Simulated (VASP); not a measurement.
**TiHSe2: single point with PBE+D3(BJ)**

The system is TiHSe2, a slab with vacuum.

```
Ti Se H
1.0
     3.48411    0.00000    0.00000
    -1.74205    3.01732    0.00000
     0.00000    0.00000   20.12850
Ti Se H
1 2 1
Cartesian
  0.0000 0.0000 5.5642
  0.0000 2.0115 7.1285
  1.7421 1.0058 4.0000
  3.4841 0.0000 8.3085
```

```json
{
 "Program": "VASP 6.6.1",
 "Task": "single point",
 "Functional": "PBE",
 "Dispersion": "D3(BJ)",
 "Potentials or basis": "VASP PAW PBE potentials, release 64 (Ti_sv, Se, H)",
 "Cutoff": "400 eV",
 "k mesh": "9 × 9 × 1",
 "Occupations": "gaussian, width 0.1 eV",
 "Spin": "collinear spin",
 "Starting moments": "[0.0, 0.0, 0.0, 1.0] μB",
 "Dipole correction": "yes",
 "Further INCAR settings": "ALGO = Normal; EDIFF = 1e-06; NBANDS = 24; NELMDL = -8"
}
```

```yaml
Largest_force: 0.653 eV/Å
Net_moment: 0.67 μB per cell
Site_moments: Ti +0.09; Se +0.06, +0.01; H +0.21 μB
Valence_electrons_inside_the_program's_atomic_spheres: Ti 10.20; Se 3.86, 3.87; H 0.39
Dispersion_energy_per_atom: -0.262 eV
```

Forces in eV/Å, atoms in the order of the input:
```
Ti   0.000  0.000 -0.398
Se   0.000  0.000  0.653
Se   0.000  0.000  0.116
H    0.000  0.000 -0.370
```

Levels at points of the mesh, in eV from the Fermi level:
Spin up:
| k point | band 11 | band 12 | band 13 | band 14 | band 15 | band 16 |
| --- | --- | --- | --- | --- | --- | --- |
| (0.00, 0.00, 0.00) | 0.15 | 0.15 | 0.25 | 0.30 | 0.30 | 0.99 |
Spin down:
```tsv
k point	band 10	band 11	band 12	band 13	band 14	band 15
(0.00, 0.00, 0.00)	-2.35	0.19	0.19	0.35	0.35	0.46
```

It took 4.6 min on 1 thread of Intel Xeon 8259CL (shared host), peak memory 0.37 GiB.
